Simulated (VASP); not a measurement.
# PbS: single point with PBE-based global hybrid with 30 % exact exchange

Crystal: PbS.

```
Pb S
1.0
     0.00000    2.98723    2.98723
     2.98723    0.00000    2.98723
     2.98723    2.98723    0.00000
Pb S
1 1
Direct
  0.00000 0.00000 0.00000
  0.50000 0.50000 0.50000
```

```yaml
Program: VASP 6.6.1
Task: single point
Functional: PBE-based global hybrid with 30 % exact exchange
Potentials_or_basis: VASP PAW PBE potentials, release 64 (Pb_d, S)
Cutoff: 520 eV
k_mesh: 4 × 4 × 4
Occupations: gaussian, width 0.01 eV
Spin: no spin polarisation
```

| Property | Result |
| --- | --- |
| Pressure | -0.5 GPa |
| Band gap on the k mesh | 1.80 eV |

Levels at points of the mesh, in eV from the valence-band top:
| k point | band 8 | band 9 | band 10 | band 11 | band 12 | band 13 |
| --- | --- | --- | --- | --- | --- | --- |
| (0.00, 0.00, 0.00) | -2.52 | -2.52 | -2.52 | 7.06 | 7.06 | 7.06 |
| (0.50, 0.00, 0.00) | -2.12 | -2.12 | 0.00 | 1.80 | 3.51 | 3.51 |
| (0.50, 0.50, 0.00) | -5.86 | -3.91 | -3.91 | 5.42 | 7.50 | 7.59 |

It took 5.2 min on 1 thread of Intel(R) Xeon(R) 6975P-C (Granite Rapids), with other jobs on the host, peak memory 0.18 GiB.

Caveat: the k points lie up to 0.46 Å⁻¹ apart; the PAW data sets were made with another functional, which shifts forces and pressure a little; spin-orbit coupling is left out, which moves the levels of the heavy elements. A k mesh can miss the band edges.
